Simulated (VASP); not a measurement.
# FeIBr in VASP: further runs, part 2 of 2

VASP 6.6.1. Earlier steps stand in the parts before.

## Step 3: Single point, PBE

This run uses another cell than the first one, of 117.18 Å³/atom, 1.002 times its volume.

The input, INCAR:

```
PREC = Accurate ; ENCUT = 520
EDIFF = 1E-6 ; ISMEAR = -1
SIGMA = 0.02 ; LREAL = F
LASPH = T ; NELM = 80
ALGO = Normal ; ISIF = 2
LWAVE = F ; LCHARG = F
LDIPOL = T ; IDIPOL = 3
DIPOL = 0.5 0.5 0.295 ; GGA = PE
NBANDS = 18
```

The input, KPOINTS:

```
regular mesh
0
Gamma
  12 12 1
```

The input, POSCAR:

```
FeIBr
1.0
    3.6479053595      0.0000000000      0.0000000000
   -1.8239526797      3.1591787119      0.0000000000
    0.0000000000      0.0000000000     30.5051164816
Fe Br I
1 1 1
Direct
    0.3333333333      0.6666666667      0.2906692211
    0.6666666667      0.3333333333      0.3486891758
    0.6666666667      0.3333333333      0.2457390266
```

Potentials or basis: VASP PAW PBE potentials, release 64 (Fe, Br, I).

Launch:

```
$ cat potpaw_PBE.64/Fe/POTCAR potpaw_PBE.64/Br/POTCAR potpaw_PBE.64/I/POTCAR > POTCAR
$ mpirun -np 1 vasp_std > vasp.out
```

OUTCAR:

```text
PREC = Accurate
   ENCUT = 520
   EDIFF = 1E-6
   ISMEAR = -1
   LREAL = F
   LASPH = T
   NELM = 80
   ISIF = 2
   GGA = PE

 ion  position               nearest neighbor table
   1  0.333  0.667  0.291-   3 2.51   3 2.51   3 2.51   2 2.75   2 2.75   2 2.75
   2  0.667  0.333  0.349-   1 2.75   1 2.75   1 2.75   3 3.14
   3  0.667  0.333  0.246-   1 2.51   1 2.51   1 2.51   2 3.14

  LATTYP: Found a hexagonal cell.
 ALAT       =     3.6479053595
 C/A-ratio  =     8.3623651042

  Lattice vectors:

 A1 = (   3.6479053595,   0.0000000000,   0.0000000000)
 A2 = (  -1.8239526797,   3.1591787119,   0.0000000000)
 A3 = (   0.0000000000,   0.0000000000,  30.5051164816)

Analysis of symmetry for initial positions (statically):
=====================================================================
 Subroutine PRICEL returns:
 Original cell was already a primitive cell.

 Routine SETGRP: Setting up the symmetry group for a
 hexagonal supercell.

 Subroutine GETGRP returns: Found  6 space group operations
 (whereof  6 operations were pure point group operations)
 out of a pool of 24 trial point group operations.

The static configuration has the point symmetry C_3v.

Analysis of symmetry for dynamics (positions and initial velocities):
=====================================================================
 Subroutine PRICEL returns:
 Original cell was already a primitive cell.

 Routine SETGRP: Setting up the symmetry group for a
 hexagonal supercell.

 Subroutine GETGRP returns: Found  6 space group operations
 (whereof  6 operations were pure point group operations)
 out of a pool of 24 trial point group operations.

The dynamic configuration has the point symmetry C_3v.

 Subroutine INISYM returns: Found  6 space group operations
 (whereof  6 operations are pure point group operations),
 and found     1 'primitive' translations

[... 111 lines left out ...]
  volume/ion in A,a.u.               =     117.18       790.80
  Fermi-wavevector in a.u.,A,eV,Ry     =   0.649958  1.228243  5.747726  0.422446
  Thomas-Fermi vector in A             =   1.719082
   LORBIT       =      0    0 simple, 1 ext, 2 COOP (PROOUT), +10 PAW based schemes
   GGA     = PE    functional components
   LHFCALC =     F    Hartree Fock is set to
   AEXX    =    0.0000 exact exchange contribution
   IVDW    =     0    specifies the selected vdW correction
   LEPSILON=     F    determine dielectric tensor
   LRPA    =     F    only Hartree local field effects (RPA)
 non-spin polarized calculation
  energy-cutoff  :      520.00
  volume of cell :      351.55
 maximum number of plane-waves:      9502
 NGX is ok and might be reduce to    28
   NGX = 13   NGY = 13   NGZ =113

 number of electron      22.0000006 magnetization

 dipolmoment           0.000000      0.000000      0.134508 electrons x Angstroem

 Free energy of the ion-electron system (eV)
  ---------------------------------------------------
  ext. energy  EPLUGINS =         0.00000000
  ---------------------------------------------------
  free energy    TOTEN  =       -10.46767299 eV

  energy without entropy =      -10.46744290  energy(sigma->0) =      -10.46755794

 E-fermi :  -2.5416     XC(G=0):  -2.3654

 val. band max:       -2.6141299487   @ k =   0.3333   0.3333   0.0000
 cond. band min:      -2.4281883340   @ k =   0.1667   0.1667   0.0000
 fundamental gap:      0.1859416147
 Fermi energy:        -2.5416490206

 k-point     1 :       0.0000    0.0000    0.0000
  band No.  band energies     occupation
      1     -18.2587      2.00000
      2     -17.4243      2.00000
      3      -8.7067      2.00000
      4      -5.8622      2.00000
      5      -5.8622      2.00000
      6      -5.1545      2.00000
[... 376 lines left out ...]
      5      -7.3748      2.00000
      6      -6.4871      2.00000
[... 10 lines left out ...]
     17       4.6271      0.00000
     18       4.8919      0.00000

------------------------ aborting loop because EDIFF is reached ----------------------------------------

 vacuum level on the upper side and lower side of the slab       (xc-potential included)         1.031        -1.045

  FORCE on cell =-STRESS in cart. coord.  units (eV):
  Direction    XX          YY          ZZ          XY          YZ          ZX
  --------------------------------------------------------------------------------------
  -------------------------------------------------------------------------------------
  Total       -0.2085984     -0.2085984     -0.4133627     -0.0000000      0.0000000     -0.0000000
  in kB       -0.9506730     -0.9506730     -1.8838722     -0.0000000      0.0000000     -0.0000000
  external PRESSURE =      -1.2617394 kB  Pullay stress =       0.0000000 kB

 VOLUME and BASIS-vectors are now :
 -----------------------------------------------------------------------------
  energy-cutoff  :      520.00
  volume of cell :      351.55
      direct lattice vectors                 reciprocal lattice vectors
     3.647905360  0.000000000  0.000000000     0.274129919  0.158268982  0.000000000
    -1.823952680  3.159178712  0.000000000     0.000000000  0.316537965  0.000000000
     0.000000000  0.000000000 30.505116482     0.000000000  0.000000000  0.032781386

 POSITION                                       TOTAL-FORCE (eV/Angst)
 -----------------------------------------------------------------------------------
     -0.00000      2.10612      8.86690        -0.000000      0.000000     -0.379529
      1.82395      1.05306     10.63680         0.000000     -0.000000      0.033162
      1.82395      1.05306      7.49630        -0.000000      0.000000      0.346366
 -----------------------------------------------------------------------------------
    total drift:                               -0.000000      0.000000     -0.000361

  FREE ENERGIE OF THE ION-ELECTRON SYSTEM (eV)
  ---------------------------------------------------
  free  energy   TOTEN  =       -10.4676729858 eV

  energy  without entropy=      -10.4674429000  energy(sigma->0) =      -10.46755794

 vacuum level on the upper side and lower side of the slab         3.019         0.908
```

It took 5.1 min on 1 thread of Intel Xeon Platinum 8488C (Sapphire Rapids), shared host; peak memory 0.54 GiB.

Results:

* Free energy: -10.4677 eV
* Largest force: 0.380 eV/Å
* Band gap on the k mesh: 0.19 eV, indirect (least direct gap 0.20 eV)

Forces on the atoms (eV/Å):
```
Fe   0.000  0.000 -0.380
Br   0.000  0.000  0.033
I    0.000  0.000  0.346
```

Caveat: spin-orbit coupling is left out, which moves the levels of the heavy elements.

## Step 4: Single point, LDA

This run uses another cell than the first one, of 117.18 Å³/atom, 1.002 times its volume.

The input, INCAR:

```
ALGO = Normal
DIPOL = 0.5 0.5 0.295
EDIFF = 1E-7
ENCUT = 520
IDIPOL = 3
ISIF = 2
ISMEAR = 0
LASPH = True
LCHARG = False
LDIPOL = True
LREAL = False
LWAVE = False
NBANDS = 18
NELM = 60
PREC = Accurate
SIGMA = 0.01
```

The input, KPOINTS:

```
k-points
0
Gamma
  12 12 1
```

POSCAR is that of step 3.

Potentials or basis: VASP PAW LDA potentials, release 64 (Fe, Br, I).

Launch:

```
$ cat potpaw_LDA.64/Fe/POTCAR potpaw_LDA.64/Br/POTCAR potpaw_LDA.64/I/POTCAR > POTCAR
$ mpirun -np 1 vasp_std > vasp.out
```

Wall time 5 min (1 thread of Intel Xeon Platinum 8488C (Sapphire Rapids), shared host); peak memory 0.44 GiB.

It converged, with:

| Property | Result |
| --- | --- |
| Free energy | -12.4268 eV |
| Largest force | 1.116 eV/Å |
| Band gap on the k mesh | 0.12 eV, indirect (least direct gap 0.13 eV) |

Forces on the atoms (eV/Å):
```
Fe   0.000  0.000 -0.617
Br   0.000  0.000 -0.499
I    0.000  0.000  1.116
```

Levels at points of the mesh, in eV from the valence-band top:
```
           k point  band 8  band 9  band 10  band 11  band 12  band 13  band 14  band 15
(0.00, 0.00, 0.00)   -1.99   -0.84    -0.17    -0.17     0.77     0.77     2.78     3.71
(0.50, 0.00, 0.00)   -2.41   -1.23    -0.41    -0.35     0.33     0.55     2.80     4.23
```

Caveat: spin-orbit coupling is left out, which moves the levels of the heavy elements.

## Step 5: Summary

```tsv
level	potentials or basis	cell	smearing	gap on the mesh (eV)	largest force (eV/Å)
PBE	VASP PAW PBE potentials, release 64 (Fe, Br, I)	a = 3.643, b = 3.643, c = 30.505 Å, angles 90.0, 90.0, 120.0°, 3 atoms	fermi-dirac 0.02 eV	0.26	0.01
PBE	VASP PAW PBE potentials, release 64 (Fe, Br, I)	a = 3.648, b = 3.648, c = 30.505 Å, angles 90.0, 90.0, 120.0°, 3 atoms	fermi-dirac 0.02 eV	0.19	0.38
LDA	VASP PAW LDA potentials, release 64 (Fe, Br, I)	a = 3.648, b = 3.648, c = 30.505 Å, angles 90.0, 90.0, 120.0°, 3 atoms	gaussian 0.01 eV	0.12	1.12
```

Alike in all rows: task single point; no spin polarisation; k mesh 12 × 12 × 1; cutoff (eV) 520.

Caveats: spin-orbit coupling is left out, which moves the levels of the heavy elements.

Total energies depend on the potentials used, so only differences within one code and one set of settings carry meaning.
